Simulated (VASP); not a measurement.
# LiCl (R3m) in VASP: single point with HSE06

Aim: the single point of LiCl with HSE06.

Everything below comes from runs of VASP 6.6.1. Logs are shortened: lines on timing, memory, paths and dates and some standing lists are left out, and cuts for length are marked.

**1. The cell of the first run**

It takes space group R3m (No. 160, trigonal). The conventional cell has a = 4.044 Å, b = 4.044 Å, c = 9.150 Å, α = 90.00°, β = 90.00°, γ = 120.00°. Li (site symmetry 3m) has 4 Cl at 2.37 to 2.43 Å within 3.1 Å. Within 3.1 Å of Cl (site symmetry 3m) lie 4 Li at 2.37 to 2.43 Å.

**2. Single point, HSE06 (epitaxial 111 strain +4.6%)**

POSCAR

```
LiCl
1.0
   -0.1452419103      2.7140671991      2.7140671991
    2.7140671991     -0.1452419103      2.7140671991
    2.7140671991      2.7140671991     -0.1452419103
Li Cl
1 1
Direct
   -0.0047765474     -0.0047765474     -0.0047765474
    0.2547765474      0.2547765474      0.2547765474
```

INCAR.step1

```
SYSTEM = LiCl
PREC = Accurate
ENCUT = 650
EDIFF = 1E-5
ISMEAR = 0
SIGMA = 0.01
LREAL = .FALSE.
LASPH = .TRUE.
NELM = 120
ALGO = Normal
ISIF = 2
LWAVE = .TRUE.
NBANDS = 12
GGA = PE
GGA_COMPAT = .FALSE.
```

INCAR.step2

```
SYSTEM = LiCl
PREC = Accurate
ENCUT = 650
EDIFF = 1E-6
ISMEAR = 0
SIGMA = 0.01
LREAL = .FALSE.
LASPH = .TRUE.
NELM = 120
ALGO = Normal
ISIF = 2
LWAVE = .FALSE.
LCHARG = .TRUE.
GGA = PE
LHFCALC = .TRUE.
HFSCREEN = 0.2079
PRECFOCK = Normal
LELF = .TRUE.
LVHAR = .TRUE.
NBANDS = 12
ISTART = 1
GGA_COMPAT = .FALSE.
```

KPOINTS

```
Automatic mesh
0
G
  6 6 6
  0 0 0
```

Potentials or basis: VASP PAW PBE potentials, release 64 (Li_sv, Cl).

On the command line:

```bash
> cat potpaw_PBE.64/Li_sv/POTCAR potpaw_PBE.64/Cl/POTCAR > POTCAR
> cp INCAR.step1 INCAR
> mpirun -np 1 vasp_std > vasp.out
> cp INCAR.step2 INCAR
> mpirun -np 1 vasp_std > vasp.out
```

OUTCAR:

```text
SYSTEM = LiCl
   PREC = Accurate
   ENCUT = 650
   EDIFF = 1E-6
   ISMEAR = 0
   LREAL = .FALSE.
   LASPH = .TRUE.
   NELM = 120
   ISIF = 2
   GGA = PE
   LHFCALC = .TRUE.
   HFSCREEN = 0.2079
   PRECFOCK = Normal
   ISTART = 1

 ion  position               nearest neighbor table
   1  0.995  0.995  0.995-   2 2.37   2 2.43   2 2.43   2 2.43
   2  0.255  0.255  0.255-   1 2.37   1 2.43   1 2.43   1 2.43

  LATTYP: Found a trigonal (rhomboedric) cell.
 ALAT       =     3.8410176692
 COS(alpha) =     0.4458471058

  Lattice vectors:

 A1 = (  -0.1452419103,   2.7140671991,   2.7140671991)
 A2 = (   2.7140671991,  -0.1452419103,   2.7140671991)
 A3 = (   2.7140671991,   2.7140671991,  -0.1452419103)

Analysis of symmetry for initial positions (statically):
=====================================================================
 Subroutine PRICEL returns:
 Original cell was already a primitive cell.

 Routine SETGRP: Setting up the symmetry group for a
 trigonal (rhombohedral) supercell.

 Subroutine GETGRP returns: Found  6 space group operations
 (whereof  6 operations were pure point group operations)
 out of a pool of 12 trial point group operations.

The static configuration has the point symmetry C_3v.

Analysis of symmetry for dynamics (positions and initial velocities):
=====================================================================
 Subroutine PRICEL returns:
 Original cell was already a primitive cell.

 Routine SETGRP: Setting up the symmetry group for a
 trigonal (rhombohedral) supercell.

 Subroutine GETGRP returns: Found  6 space group operations
 (whereof  6 operations were pure point group operations)
 out of a pool of 12 trial point group operations.

The dynamic configuration has the point symmetry C_3v.

 Subroutine INISYM returns: Found  6 space group operations
 (whereof  6 operations are pure point group operations),
 and found     1 'primitive' translations

----------------------------------------------------------------------------------------

                                     Primitive cell

  volume of cell :      43.1911

  direct lattice vectors                    reciprocal lattice vectors
    -0.145241910  2.714067199  2.714067199    -0.170059809  0.179675026  0.179675026
     2.714067199 -0.145241910  2.714067199     0.179675026 -0.170059809  0.179675026
     2.714067199  2.714067199 -0.145241910     0.179675026  0.179675026 -0.170059809

  length of vectors
     3.841017669  3.841017669  3.841017669     0.305755734  0.305755734  0.305755734

  position of ions in fractional coordinates (direct lattice)
     0.995223453  0.995223453  0.995223453
     0.254776547  0.254776547  0.254776547

  ion indices of the primitive-cell ions
   primitive index   ion index
                 1           1
                 2           2

----------------------------------------------------------------------------------------

 KPOINTS: Automatic mesh

Automatic generation of k-mesh.
 Grid dimensions read from file:
 generate k-points for:    6    6    6

 Generating k-lattice:

  Cartesian coordinates                     Fractional coordinates (reciprocal lattice)
    -0.028343302  0.029945838  0.029945838     0.166666667  0.000000000  0.000000000
     0.029945838 -0.028343302  0.029945838     0.000000000  0.166666667  0.000000000
     0.029945838  0.029945838 -0.028343302     0.000000000  0.000000000  0.166666667

  Length of vectors
     0.050959289  0.050959289  0.050959289

  Shift w.r.t. Gamma in fractional coordinates (k-lattice)
     0.000000000  0.000000000  0.000000000

 Subroutine IBZKPT returns following result:
 ===========================================

 Found     32 irreducible k-points:

 Following reciprocal coordinates:
            Coordinates               Weight
  0.000000  0.000000  0.000000      1.000000
  0.166667  0.000000 -0.000000      6.000000
  0.333333  0.000000 -0.000000      6.000000
  0.500000  0.000000  0.000000      3.000000
  0.166667  0.166667 -0.000000      6.000000
  0.333333  0.166667 -0.000000     12.000000
[... 16 lines left out ...]
  0.500000  0.500000  0.166667      6.000000
 -0.333333  0.500000  0.166667     12.000000
 [... further k-points ...]
   k-points           NKPTS =     32   k-points in BZ     NKDIM =    216   number of bands    NBANDS=     12
   number of dos      NEDOS =    301   number of ions     NIONS =      2
   total plane-waves  NPLWV =  32768
   dimension x,y,z NGX =    32 NGY =   32 NGZ =   32
   dimension x,y,z NGXF=    64 NGYF=   64 NGZF=   64
   ions per type =               1   1
   NGX,Y,Z   is equivalent  to a cutoff of  13.85, 13.85, 13.85 a.u.
   NGXF,Y,Z  is equivalent  to a cutoff of  27.70, 27.70, 27.70 a.u.
 SYSTEM =  LiCl
   PREC   = accura    normal or accurate (medium, high low for compatibility)
   ISTART =      1    job   : 0-new  1-cont  2-samecut
   ICHARG =      0    charge: 1-file 2-atom 10-const
   ISPIN  =      1    spin polarized calculation?
   LNONCOLLINEAR =      F non collinear calculations
   LSORBIT =      F    spin-orbit coupling
   LASPH  =      T    aspherical Exc in radial PAW
   ENCUT  =  650.0 eV  47.77 Ry    6.91 a.u.   7.98  7.98  7.98*2*pi/ulx,y,z
   NELM   =    120;   NELMIN=  2; NELMDL=  0     # of ELM steps
   EDIFF  = 0.1E-05   stopping-criterion for ELM
   LREAL  =      F    real-space projection
   EDIFFG = 0.1E-04   stopping-criterion for IOM
   NSW    =      0    number of steps for IOM
   IBRION =     -1    ionic relax: 0-MD 1-quasi-New 2-CG
   NFREE  =      0    steps in history (QN), initial steepest desc. (CG)
   ISIF   =      2    stress and relaxation
   ISYM   =      3    0-nonsym 1-usesym 2-fastsym
   POTIM  = 0.5000    time-step for ionic-motion
   TEBEG  =    0.0;   TEEND  =   0.0 temperature during run
   PSTRESS=    0.0 pullay stress
   NELECT =      10.0000    total number of electrons
   NUPDOWN=      -1.0000    fix difference up-down
   EMIN   =  10.00;   EMAX   =-10.00  energy-range for DOS
   EFERMI =   0.00;   METHOD = LEGACY
   ISMEAR =     0;   SIGMA  =   0.01  broadening in eV -4-tet -1-fermi 0-gaus
   EFERMI_NEDOS =   21; number of points for ismear=-14 and -15
   IALGO  =     38    algorithm
   IMIX   =      1    mixing-type and parameters
     AMIX     =   0.40;   BMIX     =  1.00
     AMIX_MAG =   1.60;   BMIX_MAG =  1.00
  volume/ion in A,a.u.               =      21.60       145.73
  Fermi-wavevector in a.u.,A,eV,Ry     =   1.005256  1.899659 13.749237  1.010540
  Thomas-Fermi vector in A             =   2.137924
   LORBIT       =      0    0 simple, 1 ext, 2 COOP (PROOUT), +10 PAW based schemes
   GGA     = PE    functional components
   LHFCALC =     T    Hartree Fock is set to
   PRECFOCK=normal    Normal, Fast or Accurate (Low or Medium for compatibility)
   ENCUT4O =  -1.0   cutoff for four orbital integrals eV
   NKREDX  =     1    reduce k-point grid by
   NKREDY  =     1    reduce k-point grid by
   NKREDZ  =     1    reduce k-point grid by
   AEXX    =    0.2500 exact exchange contribution
   HFSCREEN=    0.2079 screening length (either q_TF or 0.3 A-1)
   HFSCREENC=   0.2079 screening length for correlation (either q_TF or 0.3 A-1)
   ENCUTFOCK=  -1.0 apply spherical cutoff to Coloumb kernel
   IVDW    =     0    specifies the selected vdW correction
   LEPSILON=     F    determine dielectric tensor
   LRPA    =     F    only Hartree local field effects (RPA)
 non-spin polarized calculation
 Gauss-broadening in eV      SIGMA  =   0.01
  energy-cutoff  :      650.00
  volume of cell :       43.19
 maximum number of plane-waves:      1646
  NGX = 24; NGY = 24; NGZ = 24

 number of electron       9.9999999 magnetization

 Free energy of the ion-electron system (eV)
  ---------------------------------------------------
  ext. energy  EPLUGINS =         0.00000000
  ---------------------------------------------------
  free energy    TOTEN  =        -8.47205507 eV

  energy without entropy =       -8.47205507  energy(sigma->0) =       -8.47205507

 E-fermi :  -2.2085     XC(G=0):  -6.2916

 val. band max:       -2.2590321641   @ k =   0.0000   0.0000   0.0000
 cond. band min:       4.7009151503   @ k =   0.0000   0.0000   0.0000
 fundamental gap:      6.9599473144
 Fermi energy:        -2.2084813705

 k-point     1 :       0.0000    0.0000    0.0000
  band No.  band energies     occupation
      1     -48.1427      2.00000
      2     -16.2463      2.00000
      3      -2.5114      2.00000
      4      -2.5114      2.00000
      5      -2.2590      2.00000
      6       4.7009      0.00000
      7       8.9104      0.00000
      8       8.9104      0.00000
      9       9.8906      0.00000
     10      13.6402      0.00000
     11      13.6402      0.00000
     12      16.3778      0.00000

 k-point     2 :       0.1667    0.0000   -0.0000
  band No.  band energies     occupation
      1     -48.1423      2.00000
      2     -16.1826      2.00000
      3      -3.0591      2.00000
      4      -2.5650      2.00000
      5      -2.3637      2.00000
      6       5.3716      0.00000
      7       9.1202      0.00000
      8       9.2036      0.00000
      9      10.0052      0.00000
     10      12.7588      0.00000
     11      13.1550      0.00000
     12      15.2485      0.00000

 k-point     3 :       0.3333    0.0000   -0.0000
  band No.  band energies     occupation
      1     -48.1417      2.00000
      2     -16.0494      2.00000
      3      -4.0122      2.00000
      4      -2.6669      2.00000
      5      -2.5120      2.00000
      6       6.5747      0.00000
      7       9.2750      0.00000
      8       9.4054      0.00000
      9       9.9508      0.00000
     10      12.9791      0.00000
     11      13.9041      0.00000
     12      14.9638      0.00000
[... 286 lines left out ...]
 k-point    23 :       0.5000    0.5000    0.1667
  band No.  band energies     occupation
      1     -48.1408      2.00000
      2     -15.8674      2.00000
      3      -4.0321      2.00000
      4      -3.2815      2.00000
      5      -3.2264      2.00000
      6       6.0895      0.00000
      7       8.8983      0.00000
      8      10.7389      0.00000
      9      11.2690      0.00000
     10      12.8665      0.00000
     11      15.8973      0.00000
     12      16.3075      0.00000

 k-point    24 :      -0.3333    0.5000    0.1667
  band No.  band energies     occupation
      1     -48.1408      2.00000
      2     -15.8611      2.00000
      3      -3.9228      2.00000
      4      -3.4929      2.00000
      5      -3.2788      2.00000
      6       6.4393      0.00000
      7       9.2334      0.00000
      8      10.4722      0.00000
      9      11.3058      0.00000
     10      12.9516      0.00000
     11      15.1833      0.00000
     12      16.0090      0.00000

 [... further k-points ...]

------------------------ aborting loop because EDIFF is reached ----------------------------------------

  FORCE on cell =-STRESS in cart. coord.  units (eV):
  Direction    XX          YY          ZZ          XY          YZ          ZX
  --------------------------------------------------------------------------------------
  -------------------------------------------------------------------------------------
  Total       -0.3319112     -0.3319112     -0.3319112      0.1783389      0.1783389      0.1783389
  in kB      -12.3122821    -12.3122821    -12.3122821      6.6155013      6.6155013      6.6155013
  external PRESSURE =     -12.3122821 kB  Pullay stress =       0.0000000 kB

 VOLUME and BASIS-vectors are now :
 -----------------------------------------------------------------------------
  energy-cutoff  :      650.00
  volume of cell :       43.19
      direct lattice vectors                 reciprocal lattice vectors
    -0.145241910  2.714067199  2.714067199    -0.170059809  0.179675026  0.179675026
     2.714067199 -0.145241910  2.714067199     0.179675026 -0.170059809  0.179675026
     2.714067199  2.714067199 -0.145241910     0.179675026  0.179675026 -0.170059809

 POSITION                                       TOTAL-FORCE (eV/Angst)
 -----------------------------------------------------------------------------------
      5.25766      5.25766      5.25766         0.002457      0.002457      0.002457
      1.34596      1.34596      1.34596        -0.002457     -0.002457     -0.002457
 -----------------------------------------------------------------------------------
    total drift:                               -0.000129     -0.000129     -0.000128

  FREE ENERGIE OF THE ION-ELECTRON SYSTEM (eV)
  ---------------------------------------------------
  free  energy   TOTEN  =        -8.4720550695 eV

  energy  without entropy=       -8.4720550695  energy(sigma->0) =       -8.47205507
```

It took 26 min on 1 thread of Intel Xeon Platinum 8259CL at 2.50GHz (Skylake/Cascade Lake), shared host; peak memory 0.31 GiB.

What came out:

| Quantity | Value |
| --- | --- |
| Free energy | -8.4721 eV |
| Pressure | -1.2 GPa |
| Largest force | 0.004 eV/Å |
| Band gap on the k mesh | 6.96 eV |

Forces on the atoms (eV/Å):
```
Li   0.002  0.002  0.002
Cl  -0.002 -0.002 -0.002
```

Stress tensor (GPa, compression positive):
```
-1.23  0.66  0.66
 0.66 -1.23  0.66
 0.66  0.66 -1.23
```

Caveat: the cell differs from its parent crystal (epitaxial 111 strain +4.6%); the structure was generated, so it needn't be the stable form of LiCl; the PAW data sets were made with another functional, which shifts forces and pressure a little.
